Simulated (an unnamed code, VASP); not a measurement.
## Hf2Si: VASP beside the unnamed code

The input POSCAR:

```
Hf2Si
1.0
   -3.2558375624      3.2671089426      2.5817996185
    3.2696721442     -3.3036578502      2.6456923626
    3.2288684760      3.2766887639     -2.6281483337
Hf Si
4 2
Direct
    0.8375838124      0.6477639333      0.5011960718
    0.3444512279      0.8354640466      0.1810520348
    0.1611596586      0.3447014338      0.4963448871
    0.6450144328      0.1585558437      0.8048570565
    0.7609973863      0.7628270325      0.0135526970
    0.2570214359      0.2521287571     -0.0085572422
```

Contents of INCAR.step1:

```
SYSTEM = Hf2Si
  PREC = Accurate
  ENCUT = 520
  ISMEAR = 0
  SIGMA = 0.1
  LREAL = .False.
  LASPH = .True.
  NELM = 80
  NBANDS = 33
  GGA = PE
  ALGO = Normal
  EDIFF = 1E-4
  LWAVE = .True.
  LCHARG = .False.
```

INCAR.step2

```
SYSTEM = Hf2Si
  PREC = Accurate
  ENCUT = 520
  EDIFF = 1E-6
  ISMEAR = 0
  SIGMA = 0.1
  LREAL = .False.
  LASPH = .True.
  NELM = 80
  ALGO = Normal
  ISIF = 2
  LWAVE = .False.
  LCHARG = .False.
  METAGGA = R2SCAN
  LMIXTAU = .True.
  NBANDS = 33
  ISTART = 1
```

KPOINTS

```
Automatic mesh
0
Gamma
  8 8 6
  0 0 0
```

Input for the unnamed code:

```yaml
crystal:
  lattice:
    - [-3.2558375624, 3.2671089426, 2.5817996185]
    - [3.2696721442, -3.3036578502, 2.6456923626]
    - [3.228868476, 3.2766887639, -2.6281483337]
  atoms:
    - { symbol: Hf, position: [0.8375838124, 0.6477639333, 0.5011960718] }
    - { symbol: Hf, position: [0.3444512279, 0.8354640466, 0.1810520348] }
    - { symbol: Hf, position: [0.1611596586, 0.3447014338, 0.4963448871] }
    - { symbol: Hf, position: [0.6450144328, 0.1585558437, 0.8048570565] }
    - { symbol: Si, position: [0.7609973863, 0.7628270325, 0.013552697] }
    - { symbol: Si, position: [0.2570214359, 0.2521287571, -0.0085572422] }
basis:
  ecutwfc: 600
kpoints:
  mp_grid: { grid: [8, 8, 6] }
hamiltonian:
  xc: r2scan
scf:
  occupations: { method: gaussian, width: 0.1 }
output:
  forces: true
  stress: true
  eigenvalues: true
```

Change from the starting cell: ecut displaced: 600 eV.

Alike in both runs: task single point; functional r2SCAN; k mesh 8 × 8 × 6; occupations gaussian, width 0.1 eV; no spin polarisation.

|  | VASP | unnamed code |
| --- | --- | --- |
| version | VASP 6.6.1 | unnamed code |
| potentials or method | VASP PAW PBE potentials, release 64 (Hf_pv, Si), cutoff 520 eV | scalar-relativistic, plane waves, PAW |
| valence electrons in the cell | 48 | 112 |

```tsv
	VASP	unnamed code	unnamed code less VASP
gap on the k mesh at the Fermi level (eV)	none	none	-
pressure (GPa)	-0.1	0.4	+0.52
traceless stress, the component that is largest in VASP (GPa)	3.19	3.18	-0.018
rms of the force components (eV/Å)	0.408	0.409	+0.0010
```

VASP's potentials were made for PBE, not for r2SCAN. Atom by atom the forces differ by 0.005 eV/Å (rms over components). A gap of «none» marks a metal or a gap that the smearing closes. With one functional, cell and mesh, what is left measures potentials, basis and numerics. VASP's potentials hold 48 valence electrons a cell and the unnamed code's 112, so a difference there can come from the potentials and not from the codes.

Neither program's run includes spin-orbit coupling.

Time and hardware:

- unnamed code: 5.4 min of wall time on 1 thread of a virtual AMD Turin (Zen 5), started by `dft run input.yaml --threads 1 --pin off --max-ram 2560MiB --backend cpu --events-out ev --progress --plain --runs-dir out`.

Each time is that of a single run on a shared host, so it is rough. A time includes anything else that the run computed. The unnamed code was a development build.
